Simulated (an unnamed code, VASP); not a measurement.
**One calculation of BaTe, two programs**

```xyz
8
Lattice="4.9505 -0.0011 0.0004 -2.4762 4.2936 -0.0009 0.0023 -0.0027 16.7557" Properties=species:S:1:pos:R:3 pbc="T T T"
Ba    2.4826    1.4271   14.6966
Ba    0.0024    2.8579    2.0584
Ba   -0.0043    2.8594    6.3189
Ba    2.4728    1.4354   10.4361
Te    0.0042   -0.0020    0.0000
Te   -0.0033    0.0011    8.3778
Te    2.4739    1.4252    4.1893
Te    0.0027    2.8636   12.5664
```

Change from the starting cell: cell x1, atoms moved at random (sigma 0.15 Å) and cell strained at random (1.5 %), then relaxed without symmetry.

Alike in both runs: functional PBE; k mesh 3 × 3 × 1; occupations gaussian, width 0.1 eV; no spin polarisation.

The unnamed code relaxed the structure, and its values are those at the end. VASP's run is a single point on that final structure, the one shown.

|  | VASP | unnamed code |
| --- | --- | --- |
| version | VASP 6.6.1 | unnamed code |
| potentials or method | VASP PAW PBE potentials, release 64 (Ba_sv, Te) | scalar-relativistic, plane waves, PAW |
| plane-wave cutoff (eV) | 520 | 420 |
| valence electrons in the cell | 64 | 104 |

VASP gave:

| Item | Value |
| --- | --- |
| gap on the k mesh at the Fermi level (eV) | 1.83 |
| least direct gap on the mesh (eV) | 2.18 |
| pressure (GPa) | 0.3 |
| rms of the force components (eV/Å) | 0.004 |

Task: What did the unnamed code give for the same quantities?

Result: gap on the k mesh at the Fermi level (eV): 1.91; least direct gap on the mesh (eV): 2.23; pressure (GPa): 0.0; rms of the force components (eV/Å): 0.002.

VASP's potentials hold 64 valence electrons a cell and the unnamed code's 104, so a difference there can come from the potentials and not from the codes.

The k mesh is coarse, so the values compare programs but aren't converged. Neither program's run includes spin-orbit coupling.

How long it took:

|  | unnamed code | VASP |
| --- | --- | --- |
| wall time | 21 s | not given |
| run on | 4 threads | 1 core |
| processor | Arm Neoverse V2 | Intel Xeon 6975P-C (Granite Rapids) |
| launch command | `dft run input.yaml --threads 4 --pin off --max-ram 8192MiB --backend cpu --events-out ev --progress --plain --runs-dir out` | `mpirun -np 1 vasp_std > vasp.out` |

Each time is that of a single run on a host shared with other jobs, which can slow it. The unnamed code's time covers its whole relaxation, of 6 steps. The unnamed code was a development build.
